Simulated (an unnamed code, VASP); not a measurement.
## MoS2 in VASP and in the unnamed code

```
CELL_PARAMETERS angstrom
3.14139 0.00000 0.00000
-1.57069 2.72052 0.00000
0.50340 0.00000 12.58509
ATOMIC_POSITIONS crystal
Mo 0.67050 0.34099 0.25000
Mo 0.32950 0.65901 0.75000
S 0.68220 0.32572 0.62615
S 0.31780 0.67428 0.37385
S 0.64352 0.32572 0.87385
S 0.35648 0.67428 0.12615
```

Change from the starting cell: shear of c along a, cell held, atoms relaxed: +4.0 %.

Alike in both runs: functional PBEsol; k mesh 12 × 12 × 2; occupations gaussian, width 0.02 eV; no spin polarisation.

The unnamed code relaxed the structure, and its values are those at the end. VASP's run is a single point on that final structure, the one shown.

|  | VASP | unnamed code |
| --- | --- | --- |
| version | VASP 6.6.1 | unnamed code |
| potentials or method | VASP PAW PBE potentials, release 64 (Mo_sv, S) | scalar-relativistic, plane waves, PAW |
| plane-wave cutoff (eV) | 520 | 420 |
| valence electrons in the cell | 52 | 52 |

|  | VASP | unnamed code | unnamed code less VASP |
| --- | --- | --- | --- |
| gap on the k mesh at the Fermi level (eV) | 1.00 | 0.98 | -0.015 |
| least direct gap on the mesh (eV) | 1.75 | 1.74 | -0.005 |
| pressure (GPa) | 0.1 | 0.1 | +0.01 |

VASP's potentials were made for PBE, not for PBEsol. The unnamed code's warnings: stress scf threshold loose.

How long it took:

- unnamed code: 49 s of wall time on 1 thread of a virtual AMD Turin (Zen 5), started by `dft run input.yaml --threads 1 --pin off --max-ram 2560MiB --backend cpu --events-out ev --progress --plain --runs-dir out`.

Each time is that of a single run on a host shared with other jobs, which can slow it. The unnamed code's time covers its whole relaxation, of 4 steps. The unnamed code was a development build. These times show the scale of the cost.
